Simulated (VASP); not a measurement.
# CmAs (R-3m) in VASP: a series of runs

CmAs is run at these levels: PBE; tasks: single point.

Everything below comes from runs of VASP 6.6.1. Logs are shortened: lines on timing, memory, paths and dates and some standing lists are left out, and cuts for length are marked.

### 1 The cell of the first run

The typed cell holds 2 atoms: a = 4.197 Å, b = 4.197 Å, c = 4.197 Å, α = 59.91°, β = 59.91°, γ = 59.91°.

### 2 Single point, PBE, collinear spin

INCAR reads:

```
ALGO = Normal ; EDIFF = 1E-6
ENCUT = 520 ; GGA = PE
ISIF = 2 ; ISMEAR = 0
ISPIN = 2 ; LASPH = True
LCHARG = True ; LELF = True
LMAXMIX = 6 ; LORBIT = 11
LREAL = False ; LVHAR = True
LWAVE = False ; MAGMOM = 7.38 0
NBANDS = 22 ; NELM = 150
PREC = Accurate ; SIGMA = 0.05
```

KPOINTS reads:

```
k-points
0
Gamma
  10 10 10
```

POSCAR reads:

```
CmAs
1.0
    2.0956094344      1.2099006711      3.4289518562
   -2.0956094344      1.2099006711      3.4289518562
    0.0000000000     -2.4198013421      3.4289518562
Cm As
1 1
Direct
    0.5000000000      0.5000000000      0.5000000000
    0.0000000000      0.0000000000      0.0000000000
```

Potentials or basis: VASP PAW PBE potentials, release 64 (Cm, As).

Command:

```console
cat potpaw_PBE.64/Cm/POTCAR potpaw_PBE.64/As/POTCAR > POTCAR
mpirun -np 1 vasp_std > vasp.out
```

OUTCAR:

```text
EDIFF = 1E-6
   ENCUT = 520
   GGA = PE
   ISIF = 2
   ISMEAR = 0
   ISPIN = 2
   LASPH = True
   LORBIT = 11
   LREAL = False
   NELM = 150
   PREC = Accurate

 ion  position               nearest neighbor table
   1  0.500  0.500  0.500-   2 2.97   2 2.97   2 2.97   2 2.97   2 2.97   2 2.97
   2  0.000  0.000  0.000-   1 2.97   1 2.97   1 2.97   1 2.97   1 2.97   1 2.97

  LATTYP: Found a trigonal (rhomboedric) cell.
 ALAT       =     4.1968022788
 COS(alpha) =     0.5013295113

  Lattice vectors:

 A1 = (   2.0956094344,   1.2099006711,   3.4289518562)
 A2 = (  -2.0956094344,   1.2099006711,   3.4289518562)
 A3 = (   0.0000000000,  -2.4198013421,   3.4289518562)

Analysis of symmetry for initial positions (statically):
=====================================================================
 Subroutine PRICEL returns:
 Original cell was already a primitive cell.

 Routine SETGRP: Setting up the symmetry group for a
 trigonal (rhombohedral) supercell.

 Subroutine GETGRP returns: Found 12 space group operations
 (whereof 12 operations were pure point group operations)
 out of a pool of 12 trial point group operations.

The static configuration has the point symmetry D_3d.

Analysis of symmetry for dynamics (positions and initial velocities):
=====================================================================
 Subroutine PRICEL returns:
 Original cell was already a primitive cell.

 Routine SETGRP: Setting up the symmetry group for a
 trigonal (rhombohedral) supercell.

 Subroutine GETGRP returns: Found 12 space group operations
 (whereof 12 operations were pure point group operations)
 out of a pool of 12 trial point group operations.

The dynamic configuration has the point symmetry D_3d.

Analysis of structural, dynamic, and magnetic symmetry:
=====================================================================
 Subroutine PRICEL returns:
 Original cell was already a primitive cell.

 Routine SETGRP: Setting up the symmetry group for a
 trigonal (rhombohedral) supercell.

 Subroutine GETGRP returns: Found 12 space group operations
 (whereof 12 operations were pure point group operations)
 out of a pool of 12 trial point group operations.

The overall configuration has the point symmetry D_3d.

 Subroutine INISYM returns: Found 12 space group operations
 (whereof 12 operations are pure point group operations),
 and found     1 'primitive' translations

----------------------------------------------------------------------------------------

                                     Primitive cell

  volume of cell :      52.1642

  direct lattice vectors                    reciprocal lattice vectors
     2.095609434  1.209900671  3.428951856     0.238594078  0.137752355  0.097211436
    -2.095609434  1.209900671  3.428951856    -0.238594078  0.137752355  0.097211436
     0.000000000 -2.419801342  3.428951856     0.000000000 -0.275504710  0.097211436

  length of vectors
     4.196802279  4.196802279  4.196802279     0.292152201  0.292152201  0.292152201

  position of ions in fractional coordinates (direct lattice)
     0.500000000  0.500000000  0.500000000
     0.000000000  0.000000000  0.000000000

  ion indices of the primitive-cell ions
   primitive index   ion index
                 1           1
                 2           2

----------------------------------------------------------------------------------------

 KPOINTS: k-points

Automatic generation of k-mesh.
 Grid dimensions read from file:
 generate k-points for:   10   10   10

 Generating k-lattice:

  Cartesian coordinates                     Fractional coordinates (reciprocal lattice)
     0.023859408  0.013775235  0.009721144     0.100000000  0.000000000  0.000000000
    -0.023859408  0.013775235  0.009721144     0.000000000  0.100000000  0.000000000
     0.000000000 -0.027550471  0.009721144    -0.000000000 -0.000000000  0.100000000

  Length of vectors
     0.029215220  0.029215220  0.029215220

  Shift w.r.t. Gamma in fractional coordinates (k-lattice)
     0.000000000  0.000000000  0.000000000

 Subroutine IBZKPT returns following result:
 ===========================================

 Found    116 irreducible k-points:

 Following reciprocal coordinates:
            Coordinates               Weight
  0.000000  0.000000  0.000000      1.000000
  0.100000  0.000000 -0.000000      6.000000
  0.200000  0.000000 -0.000000      6.000000
  0.300000  0.000000 -0.000000      6.000000
  0.400000  0.000000 -0.000000      6.000000
  0.500000  0.000000  0.000000      3.000000
[... 16 lines left out ...]
  0.300000  0.300000 -0.000000      6.000000
  0.400000  0.300000  0.000000     12.000000
 [... further k-points ...]
   k-points           NKPTS =    116   k-points in BZ     NKDIM =    116   number of bands    NBANDS=     22
   number of dos      NEDOS =    301   number of ions     NIONS =      2
   total plane-waves  NPLWV =  32768
   dimension x,y,z NGX =    32 NGY =   32 NGZ =   32
   dimension x,y,z NGXF=    64 NGYF=   64 NGZF=   64
   ions per type =               1   1
   NGX,Y,Z   is equivalent  to a cutoff of  12.68, 12.68, 12.68 a.u.
   NGXF,Y,Z  is equivalent  to a cutoff of  25.35, 25.35, 25.35 a.u.
 SYSTEM =  unknown system
   PREC   = accura    normal or accurate (medium, high low for compatibility)
   ISTART =      0    job   : 0-new  1-cont  2-samecut
   ICHARG =      2    charge: 1-file 2-atom 10-const
   ISPIN  =      2    spin polarized calculation?
   LNONCOLLINEAR =      F non collinear calculations
   LSORBIT =      F    spin-orbit coupling
   LASPH  =      T    aspherical Exc in radial PAW
   ENCUT  =  520.0 eV  38.22 Ry    6.18 a.u.   7.80  7.80  7.80*2*pi/ulx,y,z
   NELM   =    150;   NELMIN=  2; NELMDL= -5     # of ELM steps
   EDIFF  = 0.1E-05   stopping-criterion for ELM
   LREAL  =      F    real-space projection
   EDIFFG = 0.1E-04   stopping-criterion for IOM
   NSW    =      0    number of steps for IOM
   IBRION =     -1    ionic relax: 0-MD 1-quasi-New 2-CG
   NFREE  =      0    steps in history (QN), initial steepest desc. (CG)
   ISIF   =      2    stress and relaxation
   ISYM   =      2    0-nonsym 1-usesym 2-fastsym
   POTIM  = 0.5000    time-step for ionic-motion
   TEBEG  =    0.0;   TEEND  =   0.0 temperature during run
   PSTRESS=    0.0 pullay stress
   NELECT =      23.0000    total number of electrons
   NUPDOWN=      -1.0000    fix difference up-down
   EMIN   =  10.00;   EMAX   =-10.00  energy-range for DOS
[... 5 lines left out ...]
     AMIX     =   0.40;   BMIX     =  1.00
     AMIX_MAG =   1.60;   BMIX_MAG =  1.00
  volume/ion in A,a.u.               =      26.08       176.01
  Fermi-wavevector in a.u.,A,eV,Ry     =   1.246024  2.354645 21.124089  1.552577
  Thomas-Fermi vector in A             =   2.380220
   LORBIT       =     11    0 simple, 1 ext, 2 COOP (PROOUT), +10 PAW based schemes
   GGA     = PE    functional components
   LHFCALC =     F    Hartree Fock is set to
   AEXX    =    0.0000 exact exchange contribution
   IVDW    =     0    specifies the selected vdW correction
   LEPSILON=     F    determine dielectric tensor
   LRPA    =     F    only Hartree local field effects (RPA)
 spin polarized calculation
 Gauss-broadening in eV      SIGMA  =   0.05
  energy-cutoff  :      520.00
  volume of cell :       52.16
 maximum number of plane-waves:      1422
   NGX = 15   NGY = 15   NGZ = 15

 number of electron      23.0000001 magnetization       6.9706934

 Free energy of the ion-electron system (eV)
  ---------------------------------------------------
  ext. energy  EPLUGINS =         0.00000000
  ---------------------------------------------------
  free energy    TOTEN  =       -25.06808824 eV

  energy without entropy =      -25.06771508  energy(sigma->0) =      -25.06790166

 E-fermi :   7.4436     XC(G=0): -10.4619

 val. band max:        7.3219858564   @ k =   0.5000   0.5000   0.0000
 cond. band min:       7.4702528216   @ k =  -0.4000  -0.4000   0.1000
 fundamental gap:      0.1482669652
 Fermi energy:         7.4435821824

 spin component 1

 k-point     1 :       0.0000    0.0000    0.0000
  band No.  band energies     occupation
      1     -44.5548      1.00000
      2     -14.2721      1.00000
      3     -14.2714      1.00000
      4     -14.2714      1.00000
      5      -3.7891      1.00000
      6       4.2659      1.00000
[... 14 lines left out ...]
     21       9.7002      0.00000
     22      15.0896      0.00000
[... 552 lines left out ...]
  band No.  band energies     occupation
      1     -44.5492      1.00000
      2     -14.4824      1.00000
      3     -14.3553      1.00000
      4     -14.3474      1.00000
      5      -2.7750      1.00000
      6       4.0171      1.00000
[... 14 lines left out ...]
     21      13.6873      0.00000
     22      16.9806      0.00000

 [... further k-points ...]

 spin component 2

 k-point     1 :       0.0000    0.0000    0.0000
  band No.  band energies     occupation
      1     -40.8421      1.00000
      2     -11.5584      1.00000
      3     -11.5573      1.00000
      4     -11.5573      1.00000
      5      -3.7318      1.00000
      6       6.5819      1.00000
[... 14 lines left out ...]
     21      10.3754      0.00000
     22      15.8638      0.00000
[... 552 lines left out ...]
  band No.  band energies     occupation
      1     -40.8343      1.00000
      2     -11.8563      1.00000
      3     -11.6715      1.00000
      4     -11.6601      1.00000
      5      -2.7515      1.00000
      6       4.5052      1.00000
[... 14 lines left out ...]
     21      14.7664      0.00000
     22      17.6671      0.00000

 [... further k-points ...]

------------------------ aborting loop because EDIFF is reached ----------------------------------------

  FORCE on cell =-STRESS in cart. coord.  units (eV):
  Direction    XX          YY          ZZ          XY          YZ          ZX
  --------------------------------------------------------------------------------------
  -------------------------------------------------------------------------------------
  Total       -0.1513814     -0.1513814     -0.1939428      0.0000000     -0.0000000      0.0000000
  in kB       -4.6495455     -4.6495455     -5.9567785      0.0000000     -0.0000000      0.0000000
  external PRESSURE =      -5.0852898 kB  Pullay stress =       0.0000000 kB

 VOLUME and BASIS-vectors are now :
 -----------------------------------------------------------------------------
  energy-cutoff  :      520.00
  volume of cell :       52.16
      direct lattice vectors                 reciprocal lattice vectors
     2.095609434  1.209900671  3.428951856     0.238594078  0.137752355  0.097211436
    -2.095609434  1.209900671  3.428951856    -0.238594078  0.137752355  0.097211436
     0.000000000 -2.419801342  3.428951856     0.000000000 -0.275504710  0.097211436

 POSITION                                       TOTAL-FORCE (eV/Angst)
 -----------------------------------------------------------------------------------
      0.00000      0.00000      5.14343        -0.000000      0.000000      0.000000
      0.00000      0.00000      0.00000         0.000000     -0.000000     -0.000000
 -----------------------------------------------------------------------------------
    total drift:                               -0.000000      0.000000     -0.000000

  FREE ENERGIE OF THE ION-ELECTRON SYSTEM (eV)
  ---------------------------------------------------
  free  energy   TOTEN  =       -25.0680882378 eV

  energy  without entropy=      -25.0677150761  energy(sigma->0) =      -25.06790166

 total charge

# of ion       s       p       d       f       tot
--------------------------------------------------
    1        2.153   6.258   0.720   6.986  16.117
    2        1.209   1.631   0.018   0.000   2.857
--------------------------------------------------
tot          3.361   7.889   0.738   6.986  18.974

 magnetization (x)

# of ion       s       p       d       f       tot
--------------------------------------------------
    1        0.020  -0.106   0.162   6.664   6.740
    2       -0.010  -0.088   0.008   0.000  -0.090
--------------------------------------------------
tot          0.010  -0.194   0.170   6.664   6.651
```

Wall time 5.7 min (1 thread of Intel Xeon Platinum 8259CL at 2.50GHz (Skylake/Cascade Lake), shared host); peak memory 0.38 GiB.

Results:

| Item | Value |
| --- | --- |
| Free energy | -25.0681 eV |
| Pressure | -0.5 GPa |
| Band gap on the k mesh | zero (filled and empty bands overlap) |
| Net moment | 6.97 μB per cell |
| Site moments | Cm +6.74; As -0.09 μB |
| Valence electrons inside the program's atomic spheres | Cm 16.12; As 2.86 |

Caveat: the magnetic or orbital state may not be the lowest; spin-orbit coupling is left out, which moves the levels of the heavy elements.

### 3 Single point, PBE, collinear spin (26.05 Å³/atom)

INCAR reads:

```
SYSTEM = CmAs
ALGO = Normal ; EDIFF = 1E-6
ENCUT = 520 ; GGA = PE
ISIF = 2 ; ISMEAR = 0
ISPIN = 2 ; LASPH = .True.
LCHARG = .True. ; LELF = .True.
LMAXMIX = 6 ; LORBIT = 11
LREAL = .False. ; LVHAR = .True.
LWAVE = .False. ; MAGMOM = 7.38 0
NBANDS = 22 ; NELM = 150
PREC = Accurate ; SIGMA = 0.05
```

KPOINTS reads:

```
k-points
0
Gamma
  10 10 10
  0 0 0
```

POSCAR reads:

```
CmAs
1.0
    2.0948120228      1.2094402853      3.4276470872
   -2.0948120228      1.2094402853      3.4276470872
    0.0000000000     -2.4188805705      3.4276470872
Cm As
1 1
Direct
    0.5000000000      0.5000000000      0.5000000000
    0.0000000000      0.0000000000      0.0000000000
```

Potentials or basis: VASP PAW PBE potentials, release 64 (Cm, As).

Command:

```console
cat potpaw_PBE.64/Cm/POTCAR potpaw_PBE.64/As/POTCAR > POTCAR
mpirun -np 1 vasp_std > vasp.out
```

Wall time 6.4 min (1 thread of Intel Xeon Platinum 8259CL at 2.50GHz (Skylake/Cascade Lake), shared host); peak memory 0.38 GiB.

Results (log left out):

| Item | Value |
| --- | --- |
| Free energy | -25.0682 eV |
| Pressure | -0.4 GPa |
| Band gap on the k mesh | zero (filled and empty bands overlap) |
| Net moment | 6.97 μB per cell |
| Site moments | Cm +6.74; As -0.09 μB |
| Valence electrons inside the program's atomic spheres | Cm 16.12; As 2.86 |

Stress tensor (GPa, compression positive):
```
-0.34  0.00  0.00
 0.00 -0.34  0.00
 0.00  0.00 -0.47
```

Levels at points of the mesh, in eV from the Fermi level:
Spin up:
```csv
k point,band 11,band 12,band 13,band 14,band 15,band 16,band 17,band 18,band 19,band 20
"(0.00, 0.00, 0.00)",-2.63,-2.63,0.89,0.90,0.90,0.99,1.00,1.00,1.90,1.90
"(0.50, 0.00, 0.00)",-2.69,-2.62,-2.62,-2.47,-2.46,3.66,3.68,3.73,3.94,7.73
"(0.50, 0.50, 0.00)",-2.72,-2.66,-2.41,-1.05,-0.13,-0.12,2.67,3.17,4.70,4.70
"(0.50, 0.50, 0.50)",-2.69,-2.62,-2.62,-2.45,-2.45,3.66,3.66,3.72,3.95,7.75
```
Spin down:
| k point | band 6 | band 7 | band 8 | band 9 | band 10 | band 11 |
| --- | --- | --- | --- | --- | --- | --- |
| (0.00, 0.00, 0.00) | -0.86 | -0.85 | -0.85 | 0.83 | 1.31 | 1.31 |
| (0.50, 0.00, 0.00) | -4.53 | -2.17 | -2.16 | 0.78 | 0.94 | 0.94 |
| (0.50, 0.50, 0.00) | -2.05 | -1.09 | -1.08 | -0.25 | 1.03 | 1.06 |
| (0.50, 0.50, 0.50) | -4.53 | -2.15 | -2.15 | 0.78 | 0.94 | 0.94 |

Caveat: the magnetic or orbital state may not be the lowest; spin-orbit coupling is left out, which moves the levels of the heavy elements.

The gap in the log of VASP goes by the Fermi energy; the results here count the filled bands.